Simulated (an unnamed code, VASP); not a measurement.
**AlN: VASP beside the unnamed code**

```
CELL_PARAMETERS angstrom
-1.63784 2.83682 0.00000
0.00000 0.00000 4.10063
4.91352 2.83682 0.00000
ATOMIC_POSITIONS crystal
Al 0.29823 0.75000 0.14988
Al 0.00000 0.75000 0.66667
Al 0.00000 0.25000 0.33333
Al 0.50000 0.25000 0.83333
N 0.50000 0.25000 0.16667
N 0.00000 0.25000 0.66667
N 0.00000 0.75000 0.33333
N 0.50000 0.75000 0.83333
```

Alike in both runs: task single point; functional LDA; k mesh 8 × 6 × 4; occupations gaussian, width 0.05 eV; no spin polarisation.

|  | VASP | unnamed code |
| --- | --- | --- |
| version | VASP 6.6.1 | unnamed code |
| potentials or method | VASP PAW LDA potentials, release 64 (Al, N) | scalar-relativistic, plane waves, PAW |
| plane-wave cutoff (eV) | 520 | 420 |
| valence electrons in the cell | 32 | 32 |

```csv
,VASP,unnamed code,unnamed code less VASP
gap on the k mesh at the Fermi level (eV),2.76,2.76,+0.002
least direct gap on the mesh (eV),2.76,2.76,+0.002
pressure (GPa),18.6,17.7,-0.94
"traceless stress, the component that is largest in VASP (GPa)",35.85,35.03,-0.813
rms of the force components (eV/Å),5.795,5.718,-0.0773
```

The unnamed code warns that its potentials were made for another functional, while VASP's fit it. LDA's correlation is that of Perdew and Zunger in VASP and of Perdew and Wang (1992) in the unnamed code. Atom by atom the forces differ by 0.079 eV/Å (rms over components).

Run times:

|  | VASP | unnamed code |
| --- | --- | --- |
| wall time | not given | 11 s |
| run on | 1 core | 2 threads |
| processor | Intel Xeon Platinum 8375C (Ice Lake) | Arm Neoverse N1 |
| launch command | `mpirun -np 1 vasp_std > vasp.out` | `dft run input.yaml --threads 2 --pin off --max-ram 4096MiB --backend cpu --events-out ev --progress --plain --runs-dir out` |

Each time is that of a single run on a host shared with other jobs, which can slow it. A run may also have computed things that aren't shown. The unnamed code was a development build. These times show the scale of the cost.
